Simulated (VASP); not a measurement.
# HfCuSi3 (Pm-3m) in VASP: single point with PBE

Aim: the single point of HfCuSi3 with PBE.

Everything below comes from runs of VASP 6.6.1. Logs are shortened: lines on timing, memory, paths and dates and some standing lists are left out, and cuts for length are marked.

## (1) The cell of the first run

The structure is cubic, space group Pm-3m (No. 221). The conventional cell has a = 4.476 Å, b = 4.476 Å, c = 4.476 Å, α = 90.00°, β = 90.00°, γ = 90.00°. Hf (site symmetry m-3m) has 12 Si at 3.16 Å and 8 Cu at 3.88 Å within 4.2 Å. Within 3.0 Å of Si (site symmetry 4/mmm) lie 2 Cu at 2.24 Å. Cu (site symmetry m-3m) has 6 Si at 2.24 Å within 3.0 Å.

## (2) Single point, PBE

INCAR

```
SYSTEM = HfCuSi3
  PREC = Accurate
  ENCUT = 600
  EDIFF = 1E-6
  ISMEAR = 0
  SIGMA = 0.1
  LREAL = .False.
  LASPH = .True.
  NELM = 120
  ALGO = Normal
  ISIF = 2
  LWAVE = .False.
  LCHARG = .True.
  GGA = PE
  LELF = .True.
  LVHAR = .True.
  NBANDS = 24
  GGA_COMPAT = .False.
```

KPOINTS

```
Automatic mesh
0
Gamma
  6 6 6
  0 0 0
```

POSCAR

```
HfCuSi3
1.0
    4.4759227575      0.0000000000      0.0000000000
    0.0000000000      4.4759227575      0.0000000000
    0.0000000000      0.0000000000      4.4759227575
Hf Si Cu
1 3 1
Direct
    0.0000000000      0.0000000000      0.0000000000
    0.0000000000      0.5000000000      0.5000000000
    0.5000000000      0.0000000000      0.5000000000
    0.5000000000      0.5000000000      0.0000000000
    0.5000000000      0.5000000000      0.5000000000
```

Potentials or basis: VASP PAW PBE potentials, release 64 (Hf_pv, Si, Cu).

The run is started by

```
> cat potpaw_PBE.64/Hf_pv/POTCAR potpaw_PBE.64/Si/POTCAR potpaw_PBE.64/Cu/POTCAR > POTCAR
> mpirun -np 1 vasp_std > vasp.out
```

OUTCAR:

```text
SYSTEM = HfCuSi3
   PREC = Accurate
   ENCUT = 600
   EDIFF = 1E-6
   ISMEAR = 0
   LREAL = .False.
   LASPH = .True.
   NELM = 120
   ISIF = 2
   GGA = PE

 ion  position               nearest neighbor table
   1  0.000  0.000  0.000-   2 3.16   3 3.16   4 3.16   2 3.16   3 3.16   2 3.16   4 3.16   2 3.16
                             3 3.16   4 3.16   3 3.16   4 3.16
   2  0.000  0.500  0.500-   5 2.24   5 2.24   1 3.16   1 3.16   1 3.16   1 3.16
   3  0.500  0.000  0.500-   5 2.24   5 2.24   1 3.16   1 3.16   1 3.16   1 3.16
   4  0.500  0.500  0.000-   5 2.24   5 2.24   1 3.16   1 3.16   1 3.16   1 3.16
   5  0.500  0.500  0.500-   2 2.24   3 2.24   4 2.24   4 2.24   3 2.24   2 2.24

  LATTYP: Found a simple cubic cell.
 ALAT       =     4.4759227575

  Lattice vectors:

 A1 = (   4.4759227575,   0.0000000000,   0.0000000000)
 A2 = (   0.0000000000,   4.4759227575,   0.0000000000)
 A3 = (   0.0000000000,   0.0000000000,   4.4759227575)

Analysis of symmetry for initial positions (statically):
=====================================================================
 Subroutine PRICEL returns:
 Original cell was already a primitive cell.

 Routine SETGRP: Setting up the symmetry group for a
 simple cubic supercell.

 Subroutine GETGRP returns: Found 48 space group operations
 (whereof 48 operations were pure point group operations)
 out of a pool of 48 trial point group operations.

The static configuration has the point symmetry O_h .

Analysis of symmetry for dynamics (positions and initial velocities):
=====================================================================
 Subroutine PRICEL returns:
 Original cell was already a primitive cell.

 Routine SETGRP: Setting up the symmetry group for a
 simple cubic supercell.

 Subroutine GETGRP returns: Found 48 space group operations
 (whereof 48 operations were pure point group operations)
 out of a pool of 48 trial point group operations.

The dynamic configuration has the point symmetry O_h .

 Subroutine INISYM returns: Found 48 space group operations
 (whereof 48 operations are pure point group operations),
 and found     1 'primitive' translations

----------------------------------------------------------------------------------------

                                     Primitive cell

  volume of cell :      89.6701

  direct lattice vectors                    reciprocal lattice vectors
     4.475922758  0.000000000  0.000000000     0.223417618  0.000000000  0.000000000
     0.000000000  4.475922758  0.000000000     0.000000000  0.223417618  0.000000000
     0.000000000  0.000000000  4.475922758     0.000000000  0.000000000  0.223417618

  length of vectors
     4.475922758  4.475922758  4.475922758     0.223417618  0.223417618  0.223417618

  position of ions in fractional coordinates (direct lattice)
     0.000000000  0.000000000  0.000000000
     0.000000000  0.500000000  0.500000000
     0.500000000  0.000000000  0.500000000
     0.500000000  0.500000000  0.000000000
     0.500000000  0.500000000  0.500000000

  ion indices of the primitive-cell ions
   primitive index   ion index
                 1           1
                 2           2
                 3           3
                 4           4
                 5           5

----------------------------------------------------------------------------------------

 KPOINTS: Automatic mesh

Automatic generation of k-mesh.
 Grid dimensions read from file:
 generate k-points for:    6    6    6

 Generating k-lattice:

  Cartesian coordinates                     Fractional coordinates (reciprocal lattice)
     0.037236270  0.000000000  0.000000000     0.166666667  0.000000000  0.000000000
     0.000000000  0.037236270  0.000000000     0.000000000  0.166666667  0.000000000
     0.000000000  0.000000000  0.037236270     0.000000000  0.000000000  0.166666667

  Length of vectors
     0.037236270  0.037236270  0.037236270

  Shift w.r.t. Gamma in fractional coordinates (k-lattice)
     0.000000000  0.000000000  0.000000000

 Subroutine IBZKPT returns following result:
 ===========================================

 Found     20 irreducible k-points:

 Following reciprocal coordinates:
            Coordinates               Weight
  0.000000  0.000000  0.000000      1.000000
  0.166667  0.000000  0.000000      6.000000
  0.333333  0.000000  0.000000      6.000000
  0.500000  0.000000  0.000000      3.000000
  0.166667  0.166667  0.000000     12.000000
  0.333333  0.166667  0.000000     24.000000
[... 12 lines left out ...]
  0.500000  0.500000  0.333333      6.000000
  0.500000  0.500000  0.500000      1.000000
   k-points           NKPTS =     20   k-points in BZ     NKDIM =     20   number of bands    NBANDS=     24
   number of dos      NEDOS =    301   number of ions     NIONS =      5
   total plane-waves  NPLWV =  46656
   dimension x,y,z NGX =    36 NGY =   36 NGZ =   36
   dimension x,y,z NGXF=    72 NGYF=   72 NGZF=   72
   ions per type =               1   3   1
   NGX,Y,Z   is equivalent  to a cutoff of  13.37, 13.37, 13.37 a.u.
   NGXF,Y,Z  is equivalent  to a cutoff of  26.74, 26.74, 26.74 a.u.
 SYSTEM =  HfCuSi3
   PREC   = accura    normal or accurate (medium, high low for compatibility)
   ISTART =      0    job   : 0-new  1-cont  2-samecut
   ICHARG =      2    charge: 1-file 2-atom 10-const
   ISPIN  =      1    spin polarized calculation?
   LNONCOLLINEAR =      F non collinear calculations
   LSORBIT =      F    spin-orbit coupling
   LASPH  =      T    aspherical Exc in radial PAW
   ENCUT  =  600.0 eV  44.10 Ry    6.64 a.u.   8.94  8.94  8.94*2*pi/ulx,y,z
   NELM   =    120;   NELMIN=  2; NELMDL= -5     # of ELM steps
   EDIFF  = 0.1E-05   stopping-criterion for ELM
   LREAL  =      F    real-space projection
   EDIFFG = 0.1E-04   stopping-criterion for IOM
   NSW    =      0    number of steps for IOM
   IBRION =     -1    ionic relax: 0-MD 1-quasi-New 2-CG
   NFREE  =      0    steps in history (QN), initial steepest desc. (CG)
   ISIF   =      2    stress and relaxation
   ISYM   =      2    0-nonsym 1-usesym 2-fastsym
   POTIM  = 0.5000    time-step for ionic-motion
   TEBEG  =    0.0;   TEEND  =   0.0 temperature during run
   PSTRESS=    0.0 pullay stress
   NELECT =      33.0000    total number of electrons
   NUPDOWN=      -1.0000    fix difference up-down
   EMIN   =  10.00;   EMAX   =-10.00  energy-range for DOS
   EFERMI =   0.00;   METHOD = LEGACY
   ISMEAR =     0;   SIGMA  =   0.10  broadening in eV -4-tet -1-fermi 0-gaus
   EFERMI_NEDOS =   21; number of points for ismear=-14 and -15
   IALGO  =     38    algorithm
   IMIX   =      4    mixing-type and parameters
     AMIX     =   0.40;   BMIX     =  1.00
     AMIX_MAG =   1.60;   BMIX_MAG =  1.00
  volume/ion in A,a.u.               =      17.93       121.02
  Fermi-wavevector in a.u.,A,eV,Ry     =   1.173177  2.216983 18.726303  1.376344
  Thomas-Fermi vector in A             =   2.309594
   LORBIT       =      0    0 simple, 1 ext, 2 COOP (PROOUT), +10 PAW based schemes
   GGA     = PE    functional components
   LHFCALC =     F    Hartree Fock is set to
   AEXX    =    0.0000 exact exchange contribution
   IVDW    =     0    specifies the selected vdW correction
   LEPSILON=     F    determine dielectric tensor
   LRPA    =     F    only Hartree local field effects (RPA)
 non-spin polarized calculation
 Gauss-broadening in eV      SIGMA  =   0.10
  energy-cutoff  :      600.00
  volume of cell :       89.67
 maximum number of plane-waves:      3028
 NGX is ok and might be reduce to    36

 number of electron      33.0000020 magnetization

 Free energy of the ion-electron system (eV)
  ---------------------------------------------------
  ext. energy  EPLUGINS =         0.00000000
  ---------------------------------------------------
  free energy    TOTEN  =       -26.79629441 eV

  energy without entropy =      -26.78107494  energy(sigma->0) =      -26.78868467

 E-fermi :   7.0283     XC(G=0): -10.7424

 val. band max:        6.9757894435   @ k =   0.1667   0.0000   0.0000
 cond. band min:       7.0340599655   @ k =   0.5000   0.3333   0.1667
 fundamental gap:      0.0582705220
 Fermi energy:         7.0282583439

 k-point     1 :       0.0000    0.0000    0.0000
  band No.  band energies     occupation
      1     -24.9562      2.00000
      2     -24.9562      2.00000
      3     -24.9562      2.00000
      4      -4.8585      2.00000
      5      -0.2672      2.00000
      6      -0.2672      2.00000
[... 16 lines left out ...]
     23       8.4414      0.00000
     24       9.8662      0.00000

 k-point     2 :       0.1667    0.0000    0.0000
  band No.  band energies     occupation
      1     -24.9586      2.00000
      2     -24.9560      2.00000
      3     -24.9560      2.00000
      4      -4.6630      2.00000
      5      -0.5620      2.00000
      6      -0.2037      2.00000
[... 16 lines left out ...]
     23       9.3584      0.00000
     24       9.5781      0.00000

 k-point     3 :       0.3333    0.0000    0.0000
  band No.  band energies     occupation
      1     -24.9634      2.00000
      2     -24.9556      2.00000
      3     -24.9556      2.00000
      4      -4.1221      2.00000
      5      -1.5054      2.00000
      6      -0.0671      2.00000
[... 16 lines left out ...]
     23      10.1343      0.00000
     24      10.9989      0.00000
[... 406 lines left out ...]
 k-point    19 :       0.5000    0.5000    0.3333
  band No.  band energies     occupation
      1     -24.9638      2.00000
      2     -24.9638      2.00000
      3     -24.9613      2.00000
      4      -1.7624      2.00000
      5      -1.1119      2.00000
      6      -1.1119      2.00000
[... 16 lines left out ...]
     23      11.3378      0.00000
     24      11.3378      0.00000

 k-point    20 :       0.5000    0.5000    0.5000
  band No.  band energies     occupation
      1     -24.9636      2.00000
      2     -24.9636      2.00000
      3     -24.9636      2.00000
      4      -1.0301      2.00000
      5      -1.0301      2.00000
      6      -1.0301      2.00000
[... 16 lines left out ...]
     23      11.7254      0.00000
     24      11.7254      0.00000

------------------------ aborting loop because EDIFF is reached ----------------------------------------

  FORCE on cell =-STRESS in cart. coord.  units (eV):
  Direction    XX          YY          ZZ          XY          YZ          ZX
  --------------------------------------------------------------------------------------
  -------------------------------------------------------------------------------------
  Total       -0.2585290     -0.2585290     -0.2585290     -0.0000000      0.0000000     -0.0000000
  in kB       -4.6192560     -4.6192560     -4.6192560     -0.0000000      0.0000000     -0.0000000
  external PRESSURE =      -4.6192560 kB  Pullay stress =       0.0000000 kB

 VOLUME and BASIS-vectors are now :
 -----------------------------------------------------------------------------
  energy-cutoff  :      600.00
  volume of cell :       89.67
      direct lattice vectors                 reciprocal lattice vectors
     4.475922758  0.000000000  0.000000000     0.223417618  0.000000000  0.000000000
     0.000000000  4.475922758  0.000000000     0.000000000  0.223417618  0.000000000
     0.000000000  0.000000000  4.475922758     0.000000000  0.000000000  0.223417618

 POSITION                                       TOTAL-FORCE (eV/Angst)
 -----------------------------------------------------------------------------------
      0.00000      0.00000      0.00000         0.000000      0.000000      0.000000
      0.00000      2.23796      2.23796         0.000000      0.000000      0.000000
      2.23796      0.00000      2.23796         0.000000      0.000000      0.000000
      2.23796      2.23796      0.00000         0.000000      0.000000      0.000000
      2.23796      2.23796      2.23796         0.000000      0.000000      0.000000
 -----------------------------------------------------------------------------------
    total drift:                                0.000000      0.000000      0.000000

  FREE ENERGIE OF THE ION-ELECTRON SYSTEM (eV)
  ---------------------------------------------------
  free  energy   TOTEN  =       -26.7962944092 eV

  energy  without entropy=      -26.7810749402  energy(sigma->0) =      -26.78868467
```

Wall time 64 s (1 thread of Intel Xeon 8481C, shared host); peak memory 0.23 GiB.

What came out:

```yaml
Free_energy: -26.7963 eV
Pressure: -0.5 GPa
Band_gap_on_the_k_mesh: zero (an odd number of electrons rules out a gap without spin polarisation)
```

Caveat: spin-orbit coupling is left out, which moves the levels of the heavy elements; an odd number of electrons without spin polarisation forces a metal; a magnetic or distorted state may lie lower.

The gap in the log of VASP goes by the Fermi energy; the results here count the filled bands.